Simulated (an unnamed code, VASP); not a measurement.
**One calculation of ZnS, two programs**

```
Zn S
1.0
     3.80672    0.00000    0.00000
    -1.90336    3.29672    0.00000
     0.00000    0.00000    6.24574
Zn S
2 2
Direct
  0.33333 0.66667 0.93334
  0.66667 0.33333 0.50539
  0.33333 0.66667 0.37961
  0.66667 0.33333 0.87961
```

Alike in both runs: task single point; functional r2SCAN; k mesh 6 × 6 × 4; occupations gaussian, width 0.05 eV; no spin polarisation.

```csv
,VASP,unnamed code
version,VASP 6.6.1,unnamed code
potentials or method,"VASP PAW PBE potentials, release 64 (Zn, S)","scalar-relativistic, plane waves, PAW"
plane-wave cutoff (eV),520,500
valence electrons in the cell,36,36
```

```csv
,VASP,unnamed code,unnamed code less VASP
gap on the k mesh at the Fermi level (eV),2.24,2.24,-0.001
least direct gap on the mesh (eV),2.24,2.24,-0.001
pressure (GPa),2.2,2.1,-0.07
"traceless stress, the component that is largest in VASP (GPa)",-2.83,-2.82,+0.014
rms of the force components (eV/Å),0.461,0.459,-0.0017
```

VASP's potentials were made for PBE, not for r2SCAN. Atom by atom the forces differ by 0.002 eV/Å (rms over components).

Time and hardware:

|  | VASP | unnamed code |
| --- | --- | --- |
| wall time | not given | 6.1 s |
| run on | 1 core | 2 threads |
| processor | Intel Xeon 6975P-C (Granite Rapids) | Arm Neoverse V2 |
| launch command | `mpirun -np 1 vasp_std > vasp.out` | `dft run input.yaml --threads 2 --pin off --max-ram 5120MiB --backend cpu --events-out ev --progress --plain --runs-dir out` |

Each run was timed once on a host shared with other jobs, which can slow it. A run may also have computed things that aren't shown. The unnamed code was a development build.
